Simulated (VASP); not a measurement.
Here is a VASP 6.6.1 calculation.

Contents of INCAR:

```
  PREC = Accurate
  ENCUT = 600
  EDIFF = 1E-6
  ISMEAR = 0
  SIGMA = 0.1
  LREAL = False
  LASPH = True
  NELM = 120
  ALGO = Normal
  ISIF = 2
  LWAVE = False
  LCHARG = False
  GGA = PE
  NBANDS = 14
  GGA_COMPAT = False
```

The input KPOINTS:

```
Automatic mesh
0
Gamma
  16 16 16
```

POSCAR

```
HfN
1.0
    0.0000000000      2.1558541861      2.1558541861
    2.1558541861      0.0000000000      2.1558541861
    2.1558541861      2.1558541861      0.0000000000
Hf N
1 1
Direct
    0.0000000000      0.0000000000      0.0000000000
    0.5000000000      0.5000000000      0.5000000000
```

Potentials or basis: VASP PAW PBE potentials, release 64 (Hf_pv, N).

Command:

```sh
$ cat potpaw_PBE.64/Hf_pv/POTCAR potpaw_PBE.64/N/POTCAR > POTCAR
$ mpirun -np 1 vasp_std > vasp.out
```

Problem. Predict the band gap on the k mesh.

Solution. Zero (an odd number of electrons rules out a gap without spin polarisation).

Problem. What does it give for the pressure?

Solution. 56.6 GPa.

Caveat: the cell differs from its parent crystal (W replaced by Hf, lengths x 1.033, strained); the cell stands under pressure; spin-orbit coupling is left out, which moves the levels of the heavy elements.

Timing: the PBE single point behind this (2 atoms in its input) took 41 s of wall time on one MPI rank of AMD EPYC 7R43 (Zen 3). The host was shared, so the time is rough.
